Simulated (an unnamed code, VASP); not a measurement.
## One calculation of Sc2ICl, two programs

Contents of INCAR:

```
SYSTEM = Sc2ICl
PREC = Accurate ; ENCUT = 520
EDIFF = 1E-7 ; ISMEAR = 0
SIGMA = 0.1 ; LREAL = .False.
LASPH = .True. ; NELM = 80
ALGO = Normal ; ISIF = 2
LWAVE = .False. ; LCHARG = .False.
GGA = PE ; NBANDS = 26
```

File KPOINTS:

```
regular mesh
0
Gamma
  4 4 4
  0 0 0
```

File POSCAR:

```
Sc2ICl
1.0
    4.1111188300      0.0000000000      0.0000000000
    0.0000000000      4.1111188300      0.0000000000
    0.0000000000      0.0000000000      5.8140000000
Sc I Cl
2 1 1
Direct
    0.0000000000      0.0000000000      0.0000000000
    0.5000000000      0.5000000000      0.5000000000
    0.5000000000      0.5000000000      0.0000000000
    0.0000000000      0.0000000000      0.5000000000
```

Input for the unnamed code:

```yaml
crystal:
  lattice:
    - [4.11111883, 0.0, 0.0]
    - [0.0, 4.11111883, 0.0]
    - [0.0, 0.0, 5.814]
  atoms:
    - { symbol: Sc, position: [0.0, 0.0, 0.0] }
    - { symbol: Sc, position: [0.5, 0.5, 0.5] }
    - { symbol: I, position: [0.5, 0.5, 0.0] }
    - { symbol: Cl, position: [0.0, 0.0, 0.5] }
basis:
  ecutwfc: 420
kpoints:
  mp_grid: { grid: [4, 4, 4] }
hamiltonian:
  xc: pbe
scf:
  occupations: { method: gaussian, width: 0.1 }
  lower_state_search: "off"
output:
  forces: true
  stress: true
  eigenvalues: true
```

Alike in both runs: task single point; functional PBE; k mesh 4 × 4 × 4; occupations gaussian, width 0.1 eV; no spin polarisation.

```csv
,VASP,unnamed code
version,VASP 6.6.1,unnamed code
potentials or method,"VASP PAW PBE potentials, release 64 (Sc_sv, I, Cl)","scalar-relativistic, plane waves, PAW"
plane-wave cutoff (eV),520,420
valence electrons in the cell,36,46
```

The unnamed code gave:

- gap on the k mesh at the Fermi level (eV): none
- pressure (GPa): -2.3
- traceless stress, the component that is largest in VASP (GPa): -0.19

What did VASP give for the same quantities?

gap on the k mesh at the Fermi level (eV): none; pressure (GPa): -2.2; traceless stress, the component that is largest in VASP (GPa): -0.19.

A gap of «none» marks a metal or a gap that the smearing closes. VASP's potentials hold 36 valence electrons a cell and the unnamed code's 46, so a difference there can come from the potentials and not from the codes.

The k mesh is coarse, so the values compare programs but aren't converged. Neither program's run includes spin-orbit coupling.

Run times:

- unnamed code: 3.7 s of wall time on 1 thread of an Arm Neoverse V2, started by `dft run input.yaml --threads 1 --pin off --max-ram 2048MiB --backend cpu --events-out ev --progress --plain --runs-dir out`.

Each time is that of a single run on a host shared with other jobs, which can slow it. A time includes anything else that the run computed. The unnamed code was a development build. These times show the scale of the cost.
